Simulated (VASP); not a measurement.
Wanted: the native input for a VASP 6.6.1 run.

* Task: single point
* Functional: r2SCAN
* Dispersion: D3(BJ)
* Potentials or basis: VASP PAW PBE potentials, release 64 (P, Sb, Al)
* Cutoff: 550 eV
* k mesh: 6 × 6 × 2
* Occupations: gaussian, width 0.01 eV
* Spin: no spin polarisation
* Dipole correction: no
* Further INCAR settings: ALGO = Normal; EDIFF = 1e-06; NBANDS = 21

Al3Sb2P:

```xyz
6
Lattice="4.2027 0.0000 0.0000 -2.1013 3.6396 0.0000 0.0000 0.0000 10.3194" Properties=species:S:1:pos:R:3 pbc="T T T"
P     0.0000    0.0000    0.0044
Sb    0.0000    2.4264    3.3309
Sb    2.1013    1.2132    6.9633
Al    0.0000    2.4264    0.6672
Al    2.1013    1.2132    4.3058
Al    0.0000    0.0000    7.9472
```

One way to write it, as run:

POSCAR

```
Al3Sb2P
1.0
    4.2026905644      0.0000000000      0.0000000000
   -2.1013452822      3.6396367930      0.0000000000
    0.0000000000      0.0000000000     10.3194478199
P Sb Al
1 2 3
Direct
    0.0000000000      0.0000000000      0.0004257592
    0.3333333333      0.6666666667      0.3227789068
    0.6666666667      0.3333333333      0.6747715244
    0.3333333333      0.6666666667      0.0646516881
    0.6666666667      0.3333333333      0.4172487666
    0.0000000000      0.0000000000      0.7701233551
```

INCAR.step1

```
ALGO = Normal
EDIFF = 1E-5
ENCUT = 550
GGA = PE
GGA_COMPAT = F
ISMEAR = 0
LASPH = T
LCHARG = F
LREAL = F
LWAVE = T
NBANDS = 21
NELM = 120
PREC = Accurate
SIGMA = 0.01
```

INCAR.step2

```
ALGO = Normal
EDIFF = 1E-6
ENCUT = 550
GGA_COMPAT = F
ISIF = 2
ISMEAR = 0
ISTART = 1
IVDW = 12
LASPH = T
LCHARG = F
LMIXTAU = T
LREAL = F
LWAVE = F
METAGGA = R2SCAN
NBANDS = 21
NELM = 120
PREC = Accurate
SIGMA = 0.01
VDW_A1 = 0.49484001
VDW_A2 = 5.73083694
VDW_S6 = 1.0
VDW_S8 = 0.78981345
```

KPOINTS

```
k-points
0
Gamma
  6 6 2
```

Potentials or basis: VASP PAW PBE potentials, release 64 (P, Sb, Al).

Launch:

```bash
$ cat potpaw_PBE.64/P/POTCAR potpaw_PBE.64/Sb/POTCAR potpaw_PBE.64/Al/POTCAR > POTCAR
$ cp INCAR.step1 INCAR
$ mpirun -np 1 vasp_std > vasp.out
$ cp INCAR.step2 INCAR
$ mpirun -np 1 vasp_std > vasp.out
```

Results of the run:

| Item | Value |
| --- | --- |
| Pressure | -0.8 GPa |
| Largest force | 0.051 eV/Å |
| Band gap on the k mesh | 0.74 eV |
| Dispersion energy per atom | -0.148 eV |

Caveat: semilocal functionals underestimate gaps, and a narrow one can read as zero; the PAW data sets were made with another functional, which shifts forces and pressure a little; spin-orbit coupling is left out, which moves the levels of the heavy elements.

Run time: 2.8 min on 1 thread of Intel Xeon 8481C (shared host), peak memory 0.33 GiB.
